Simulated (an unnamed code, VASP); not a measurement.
**One calculation of BP, two programs**

Contents of INCAR:

```
SYSTEM = BP
PREC = Accurate ; ENCUT = 500
EDIFF = 1E-6 ; ISMEAR = 0
SIGMA = 0.1 ; LREAL = .False.
LASPH = .True. ; NELM = 120
ALGO = Normal ; ISIF = 2
LWAVE = .False. ; LCHARG = .False.
GGA = PE ; NBANDS = 16
GGA_COMPAT = .False.
```

KPOINTS

```
Automatic mesh
0
Gamma
  6 4 6
  0 0 0
```

Contents of POSCAR:

```
BP
1.0
    3.1130547812      0.0000000000      0.0000000000
    0.0000000000      4.4025242245      0.0000000000
    0.0000000000      0.0000000000      3.3008624118
B P
2 2
Direct
    0.0000000000      0.0000000000      0.0000000000
    0.5000000000      0.5000000000      0.5000121000
    0.5000000000      0.2500000000      0.0000000000
    0.0000000000      0.7500000000      0.5000121000
```

Input for the unnamed code:

```yaml
crystal:
  lattice:
    - [3.1130547812, 0.0, 0.0]
    - [0.0, 4.4025242245, 0.0]
    - [0.0, 0.0, 3.3008624118]
  atoms:
    - { symbol: B, position: [0.0, 0.0, 0.0] }
    - { symbol: P, position: [0.5, 0.25, 0.0] }
    - { symbol: B, position: [0.5, 0.5, 0.5000121] }
    - { symbol: P, position: [0.0, 0.75, 0.5000121] }
basis:
  ecutwfc: 420
kpoints:
  mp_grid: { grid: [6, 4, 6] }
hamiltonian:
  xc: pbe
  pseudopotentials: { kind: paw, paw: { folder: soft_1 } }
scf:
  occupations: { method: gaussian, width: 0.1 }
output:
  forces: true
  stress: true
  eigenvalues: true
```

Alike in both runs: task single point; functional PBE; k mesh 6 × 4 × 6; occupations gaussian, width 0.1 eV; no spin polarisation.

```csv
,VASP,unnamed code
version,VASP 6.6.1,unnamed code
potentials or method,"VASP PAW PBE potentials, release 64 (B, P)","scalar-relativistic, plane waves, PAW"
plane-wave cutoff (eV),500,420
valence electrons in the cell,16,16
```

```tsv
	VASP	unnamed code	unnamed code less VASP
gap on the k mesh at the Fermi level (eV)	0.50	0.50	+0.007
least direct gap on the mesh (eV)	0.50	0.50	+0.007
pressure (GPa)	7.3	7.5	+0.24
rms of the force components (eV/Å)	0.303	0.306	+0.0029
```

The unnamed code's warnings: structure snapped to symmetry.

Time and hardware:

|  | unnamed code | VASP |
| --- | --- | --- |
| wall time | 0.37 s | not given |
| run on | 8 threads | 1 core |
| processor | Intel Xeon Platinum 8488C (Sapphire Rapids) | Intel Xeon 8259CL |
| launch command | `dft run input.yaml --threads 8 --pin off --max-ram 22528MiB --backend cpu --events-out ev --progress --plain --runs-dir out` | `mpirun -np 1 vasp_std > vasp.out` |

Each run was timed once on a host shared with other jobs, which can slow it. A time includes anything else that the run computed. The unnamed code was a development build. These times show the scale of the cost.
